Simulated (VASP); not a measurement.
# K2LaAlF6 in VASP: single point with PBE

Aim: the single point of K2LaAlF6 with PBE.

Everything below comes from runs of VASP 6.6.1. Logs are shortened: lines on timing, memory, paths and dates and some standing lists are left out, and cuts for length are marked.

### Step 1. The cell of the first run

The cell holds a disordered packing, 10 atoms: a = 5.867 Å, b = 5.315 Å, c = 5.412 Å, α = 85.08°, β = 100.16°, γ = 100.97°.

### Step 2. Single point, PBE

POSCAR

```
K2LaAlF6
1.0
    5.7809290000     -0.4183490000     -0.9069190000
   -0.5643290000      5.2598590000      0.5177850000
   -0.1254550000     -0.0766960000      5.4095550000
K La Al F
2 1 1 6
Direct
    0.0382890000      0.6968420000      0.0745470000
    0.6035760000      0.0614730000      0.1800410000
    0.0992610000      0.2909410000      0.6211540000
    0.3398560000      0.8405760000      0.6354830000
    0.6517530000      0.5422570000      0.2466680000
    0.6122560000      0.7197770000      0.8758500000
    0.9542230000      0.8218600000      0.4922050000
    0.0454530000      0.1661700000      0.1590950000
    0.6346610000      0.1197690000      0.7054180000
    0.7679260000      0.8798010000      0.6642280000
```

INCAR.step1

```
SYSTEM = K2LaAlF6
ALGO = Normal ; EDIFF = 1E-6
ENCUT = 520 ; GGA = PE
ISIF = 2 ; ISMEAR = -1
LASPH = .TRUE. ; LCHARG = .TRUE.
LMAXMIX = 6 ; LREAL = .FALSE.
LWAVE = .FALSE. ; NBANDS = 48
NELM = 100 ; PREC = Accurate
SIGMA = 0.1
```

KPOINTS.step1

```
Automatic mesh
0
Gamma
  3 4 4
  0.5 0.5 0.5
```

INCAR.step2

```
SYSTEM = K2LaAlF6
ALGO = Normal ; EDIFF = 1E-6
ENCUT = 520 ; GGA = PE
ICHARG = 11 ; ISIF = 2
ISMEAR = -5 ; LASPH = .TRUE.
LCHARG = .FALSE. ; LMAXMIX = 6
LORBIT = 11 ; LREAL = .FALSE.
LWAVE = .FALSE. ; NEDOS = 1001
NELM = 100 ; PREC = Accurate
SIGMA = 0.1
```

KPOINTS.step2

```
k-points
0
G
  5 6 6
  0 0 0
```

Potentials or basis: VASP PAW PBE potentials, release 64 (K_sv, La, Al, F).

Launch:

```
$ cat potpaw_PBE.64/K_sv/POTCAR potpaw_PBE.64/La/POTCAR potpaw_PBE.64/Al/POTCAR potpaw_PBE.64/F/POTCAR > POTCAR
$ cp INCAR.step1 INCAR
$ cp KPOINTS.step1 KPOINTS
$ mpirun -np 1 vasp_std > vasp.out
$ cp INCAR.step2 INCAR
$ cp KPOINTS.step2 KPOINTS
$ mpirun -np 1 vasp_std > vasp.out
```

OUTCAR:

```text
SYSTEM = K2LaAlF6
   EDIFF = 1E-6
   ENCUT = 520
   GGA = PE
   ICHARG = 11
   ISIF = 2
   ISMEAR = -5
   LASPH = .TRUE.
   LORBIT = 11
   LREAL = .FALSE.
   NELM = 100
   PREC = Accurate

 ion  position               nearest neighbor table
   1  0.038  0.697  0.075-   6 2.56   7 2.56   8 2.57   5 2.57  10 2.71   8 2.83   4 3.16   4 3.30
                             2 3.49   3 3.51   3 3.52   2 3.63
   2  0.604  0.061  0.180-   8 2.57   5 2.57   6 2.57   9 2.59  10 2.79   5 2.81   7 2.85   9 2.86
                             4 3.16   4 3.28   1 3.49   3 3.51   1 3.63
   3  0.099  0.291  0.621-   7 2.59   8 2.59  10 2.66   4 2.99   4 2.99   1 3.51   2 3.51   1 3.52

   4  0.340  0.841  0.635-   6 2.04   9 2.06   7 2.24  10 2.46   3 2.99   3 2.99   2 3.16   1 3.16
                             2 3.28   1 3.30
   5  0.652  0.542  0.247-   2 2.57   1 2.57   2 2.81
   6  0.612  0.720  0.876-  10 1.67   4 2.04   1 2.56   2 2.57
   7  0.954  0.822  0.492-  10 1.64   4 2.24   1 2.56   3 2.59   2 2.85
   8  0.045  0.166  0.159-   1 2.57   2 2.57   3 2.59   1 2.83
   9  0.635  0.120  0.705-  10 1.67   4 2.06   2 2.59   2 2.86
  10  0.768  0.880  0.664-   7 1.64   6 1.67   9 1.67   4 2.46   3 2.66   1 2.71   2 2.79

  LATTYP: Found a triclinic cell.
 ALAT       =     5.3153255052
 B/A-ratio  =     1.3644778448
 C/A-ratio  =     1.1037087437
 COS(alpha) =     0.0078311915
 COS(beta)  =     0.1902460305
 COS(gamma) =     0.6688508946

  Lattice vectors:

 A1 = (  -0.5643290000,   5.2598590000,   0.5177850000)
 A2 = (  -0.4388740000,   5.3365550000,  -4.8917700000)
 A3 = (  -5.7809290000,   0.4183490000,   0.9069190000)

Analysis of symmetry for initial positions (statically):
=====================================================================
 Subroutine PRICEL returns:
 Original cell was already a primitive cell.

 Routine SETGRP: Setting up the symmetry group for a
 triclinic supercell.

 Subroutine GETGRP returns: Found  1 space group operations
 (whereof  1 operations were pure point group operations)
 out of a pool of  2 trial point group operations.

The static configuration has the point symmetry C_1 .

Analysis of symmetry for dynamics (positions and initial velocities):
=====================================================================
 Subroutine PRICEL returns:
 Original cell was already a primitive cell.

 Routine SETGRP: Setting up the symmetry group for a
 triclinic supercell.

 Subroutine GETGRP returns: Found  1 space group operations
 (whereof  1 operations were pure point group operations)
 out of a pool of  2 trial point group operations.

The dynamic configuration has the point symmetry C_1 .

 Subroutine INISYM returns: Found  1 space group operations
 (whereof  1 operations are pure point group operations),
 and found     1 'primitive' translations

----------------------------------------------------------------------------------------

                                     Primitive cell

  volume of cell :     162.8296

  direct lattice vectors                    reciprocal lattice vectors
     5.780929000 -0.418349000 -0.906919000     0.174987934  0.018349310  0.004318364
    -0.564329000  5.259859000  0.517785000     0.014325648  0.191356382  0.003045258
    -0.125455000 -0.076696000  5.409555000     0.027965753 -0.015239724  0.185290586

  length of vectors
     5.866571236  5.315325505  5.411553061     0.176000348  0.191916031  0.188007803

  position of ions in fractional coordinates (direct lattice)
     0.038289000  0.696842000  0.074547000
     0.603576000  0.061473000  0.180041000
     0.099261000  0.290941000  0.621154000
     0.339856000  0.840576000  0.635483000
     0.651753000  0.542257000  0.246668000
     0.612256000  0.719777000  0.875850000
     0.954223000  0.821860000  0.492205000
     0.045453000  0.166170000  0.159095000
     0.634661000  0.119769000  0.705418000
     0.767926000  0.879801000  0.664228000

  ion indices of the primitive-cell ions
   primitive index   ion index
                 1           1
                 2           2
                 3           3
                 4           4
                 5           5
                 6           6
                 7           7
                 8           8
                 9           9
                10          10

----------------------------------------------------------------------------------------

 KPOINTS: k-points

Automatic generation of k-mesh.
 Grid dimensions read from file:
 generate k-points for:    5    6    6

 Generating k-lattice:

  Cartesian coordinates                     Fractional coordinates (reciprocal lattice)
     0.034997587  0.003669862  0.000863673     0.200000000  0.000000000  0.000000000
     0.002387608  0.031892730  0.000507543     0.000000000  0.166666667  0.000000000
     0.004660959 -0.002539954  0.030881764    -0.000000000  0.000000000  0.166666667

  Length of vectors
     0.035200070  0.031986005  0.031334634

  Shift w.r.t. Gamma in fractional coordinates (k-lattice)
     0.000000000  0.000000000  0.000000000

 TETIRR: Found    540 inequivalent tetrahedra from     1080

 Subroutine IBZKPT returns following result:
 ===========================================

 Found     92 irreducible k-points:

 Following reciprocal coordinates:
            Coordinates               Weight
  0.000000  0.000000  0.000000      1.000000
  0.200000 -0.000000 -0.000000      2.000000
  0.400000 -0.000000  0.000000      2.000000
 -0.000000  0.166667  0.000000      2.000000
  0.200000  0.166667  0.000000      2.000000
  0.400000  0.166667  0.000000      2.000000
[... 16 lines left out ...]
  0.200000  0.166667  0.166667      2.000000
  0.400000  0.166667  0.166667      2.000000
 [... further k-points ...]
   k-points           NKPTS =     92   k-points in BZ     NKDIM =     92   number of bands    NBANDS=     44
   number of dos      NEDOS =   1001   number of ions     NIONS =     10
   total plane-waves  NPLWV =  76800
   dimension x,y,z NGX =    48 NGY =   40 NGZ =   40
   dimension x,y,z NGXF=    96 NGYF=   80 NGZF=   80
   ions per type =               2   1   1   6
   NGX,Y,Z   is equivalent  to a cutoff of  13.60, 12.51, 12.29 a.u.
   NGXF,Y,Z  is equivalent  to a cutoff of  27.20, 25.02, 24.58 a.u.
 SYSTEM =  K2LaAlF6
   PREC   = accura    normal or accurate (medium, high low for compatibility)
   ISTART =      0    job   : 0-new  1-cont  2-samecut
   ICHARG =     11    charge: 1-file 2-atom 10-const
   ISPIN  =      1    spin polarized calculation?
   LNONCOLLINEAR =      F non collinear calculations
   LSORBIT =      F    spin-orbit coupling
   LASPH  =      T    aspherical Exc in radial PAW
   ENCUT  =  520.0 eV  38.22 Ry    6.18 a.u.  10.91  9.88 10.06*2*pi/ulx,y,z
   NELM   =    100;   NELMIN=  2; NELMDL=  0     # of ELM steps
   EDIFF  = 0.1E-05   stopping-criterion for ELM
   LREAL  =      F    real-space projection
   EDIFFG = 0.1E-04   stopping-criterion for IOM
   NSW    =      0    number of steps for IOM
   IBRION =     -1    ionic relax: 0-MD 1-quasi-New 2-CG
   NFREE  =      0    steps in history (QN), initial steepest desc. (CG)
   ISIF   =      2    stress and relaxation
   ISYM   =      2    0-nonsym 1-usesym 2-fastsym
   POTIM  = 0.5000    time-step for ionic-motion
   TEBEG  =    0.0;   TEEND  =   0.0 temperature during run
   PSTRESS=    0.0 pullay stress
   NELECT =      74.0000    total number of electrons
   NUPDOWN=      -1.0000    fix difference up-down
   EMIN   =  10.00;   EMAX   =-10.00  energy-range for DOS
   EFERMI =   0.00;   METHOD = LEGACY
   ISMEAR =    -5;   SIGMA  =   0.10  broadening in eV -4-tet -1-fermi 0-gaus
   EFERMI_NEDOS =   21; number of points for ismear=-14 and -15
   IALGO  =     38    algorithm
   IMIX   =      4    mixing-type and parameters
     AMIX     =   0.40;   BMIX     =  1.00
     AMIX_MAG =   1.60;   BMIX_MAG =  1.00
  volume/ion in A,a.u.               =      16.28       109.88
  Fermi-wavevector in a.u.,A,eV,Ry     =   1.258658  2.378518 21.554612  1.584219
  Thomas-Fermi vector in A             =   2.392256
   LORBIT       =     11    0 simple, 1 ext, 2 COOP (PROOUT), +10 PAW based schemes
   GGA     = PE    functional components
   LHFCALC =     F    Hartree Fock is set to
   AEXX    =    0.0000 exact exchange contribution
   IVDW    =     0    specifies the selected vdW correction
   LEPSILON=     F    determine dielectric tensor
   LRPA    =     F    only Hartree local field effects (RPA)
 non-spin polarized calculation
 Fermi weights with tetrahedron method with Bloechl corrections
  energy-cutoff  :      520.00
  volume of cell :      162.83
 maximum number of plane-waves:      4408
 NGX is ok and might be reduce to    48

 number of electron      74.0000004 magnetization

 Free energy of the ion-electron system (eV)
  ---------------------------------------------------
  ext. energy  EPLUGINS =         0.00000000
  ---------------------------------------------------
  free energy    TOTEN  =       -34.43658600 eV

  energy without entropy =      -34.43658600  energy(sigma->0) =      -34.43658600

 E-fermi :   3.9000     XC(G=0):  -9.2540

 val. band max:        3.8783111505   @ k =   0.4000  -0.0000   0.3333
 cond. band min:       3.9296057888   @ k =   0.4000   0.3333   0.5000
 fundamental gap:      0.0512946383
 Fermi energy:         3.9000202920

 k-point     1 :       0.0000    0.0000    0.0000
  band No.  band energies     occupation
      1     -30.1430      2.00000
      2     -26.5159      2.00000
      3     -25.9510      2.00000
      4     -22.7232      2.00000
      5     -20.6497      2.00000
      6     -20.0738      2.00000
[... 36 lines left out ...]
     43       4.9424      0.00000
     44       4.9809      0.00000

 k-point     2 :       0.2000   -0.0000   -0.0000
  band No.  band energies     occupation
      1     -30.1428      2.00000
      2     -26.5150      2.00000
      3     -25.9518      2.00000
      4     -22.7233      2.00000
      5     -20.6549      2.00000
      6     -20.0752      2.00000
[... 36 lines left out ...]
     43       4.9373      0.00000
     44       4.9750      0.00000

 k-point     3 :       0.4000   -0.0000    0.0000
  band No.  band energies     occupation
      1     -30.1424      2.00000
      2     -26.5135      2.00000
      3     -25.9531      2.00000
      4     -22.7232      2.00000
      5     -20.6628      2.00000
      6     -20.0775      2.00000
[... 976 lines left out ...]
     43       4.9285      0.00000
     44       4.9886      0.00000

 k-point    24 :       0.4000    0.1667    0.1667
  band No.  band energies     occupation
      1     -30.1409      2.00000
      2     -26.5124      2.00000
      3     -25.9509      2.00000
      4     -22.7294      2.00000
      5     -20.6747      2.00000
      6     -20.0898      2.00000
[... 36 lines left out ...]
     43       4.9253      0.00000
     44       4.9887      0.00000

 [... further k-points ...]

------------------------ aborting loop because EDIFF is reached ----------------------------------------

  FORCE on cell =-STRESS in cart. coord.  units (eV):
  Direction    XX          YY          ZZ          XY          YZ          ZX
  --------------------------------------------------------------------------------------
  -------------------------------------------------------------------------------------
  Total       11.3074124     17.9717940     21.5684123     -5.1770831     -0.2974646    -13.3823914
  in kB      111.2603856    176.8352170    212.2244936    -50.9404130     -2.9269318   -131.6773434
  external PRESSURE =     166.7733654 kB  Pullay stress =       0.0000000 kB

 VOLUME and BASIS-vectors are now :
 -----------------------------------------------------------------------------
  energy-cutoff  :      520.00
  volume of cell :      162.83
      direct lattice vectors                 reciprocal lattice vectors
     5.780929000 -0.418349000 -0.906919000     0.174987934  0.018349310  0.004318364
    -0.564329000  5.259859000  0.517785000     0.014325648  0.191356382  0.003045258
    -0.125455000 -0.076696000  5.409555000     0.027965753 -0.015239724  0.185290586

 POSITION                                       TOTAL-FORCE (eV/Angst)
 -----------------------------------------------------------------------------------
     -0.18125      3.64356      0.72936        -0.905957     -0.162839      0.063132
      3.43195      0.05703      0.45838        -0.050484      0.029446     -0.046923
      0.33171      1.44114      3.42079        -1.805047     -1.335420     -0.302442
      1.41060      4.23039      3.56470         2.679820      0.310654      1.195218
      3.43078      2.56062      1.02405        -0.087517     -1.692971      1.376393
      3.02334      3.46261      4.55538        -5.735151     -3.123562      3.312571
      4.99075      3.88592      2.22275         6.183393     -1.731347     -4.134784
      0.14903      0.84281      0.90545         0.655911      1.359326     -0.111076
      3.51284      0.31036      3.30243        -5.945431      7.851560      2.025166
      3.85950      4.25542      3.35228         5.010463     -1.504846     -3.377256
 -----------------------------------------------------------------------------------
    total drift:                               -0.003667     -0.004582      0.003244

  FREE ENERGIE OF THE ION-ELECTRON SYSTEM (eV)
  ---------------------------------------------------
  free  energy   TOTEN  =       -34.4365859951 eV

  energy  without entropy=      -34.4365859951  energy(sigma->0) =      -34.43658600

 total charge

# of ion       s       p       d       f       tot
--------------------------------------------------
    1        1.970   5.588   0.054   0.000   7.613
    2        1.963   5.594   0.046   0.000   7.603
    3        1.999   5.637   0.555   0.209   8.400
    4        0.536   0.239   0.000   0.000   0.775
    5        1.740   4.316   0.000   0.000   6.055
    6        1.767   4.307   0.000   0.000   6.074
    7        1.770   4.274   0.000   0.000   6.044
    8        1.735   4.334   0.000   0.000   6.069
    9        1.764   4.331   0.000   0.000   6.095
   10        1.805   4.254   0.000   0.000   6.059
--------------------------------------------------
tot         17.050  42.874   0.655   0.209  60.788
```

It took 15 min on 1 thread of Intel Xeon Platinum 8259CL at 2.50GHz (Skylake/Cascade Lake), shared host; peak memory 0.71 GiB.

Results:

- Valence electrons inside the program's atomic spheres: K 7.61, 7.60; La 8.40; Al 0.78; F 6.05, 6.07, 6.04, 6.09, 6.06 (each value once)

Levels at points of the mesh, in eV from the valence-band top:
| k point | band 33 | band 34 | band 35 | band 36 | band 37 | band 38 | band 39 | band 40 | band 41 | band 42 |
| --- | --- | --- | --- | --- | --- | --- | --- | --- | --- | --- |
| (0.00, 0.00, 0.00) | -2.62 | -2.34 | -1.98 | -1.16 | -0.26 | 0.30 | 0.42 | 0.82 | 0.97 | 1.03 |
| (0.00, 0.50, 0.00) | -2.58 | -2.36 | -1.79 | -1.29 | -0.24 | 0.20 | 0.31 | 0.96 | 0.98 | 0.99 |
| (0.00, 0.00, 0.50) | -2.42 | -2.39 | -1.83 | -1.22 | -0.34 | 0.29 | 0.46 | 0.84 | 0.95 | 0.99 |
| (0.00, 0.50, 0.50) | -2.48 | -2.38 | -1.61 | -1.13 | -0.59 | 0.19 | 0.33 | 0.94 | 0.95 | 0.98 |

Caveat: spin-orbit coupling is left out, which moves the levels of the heavy elements.
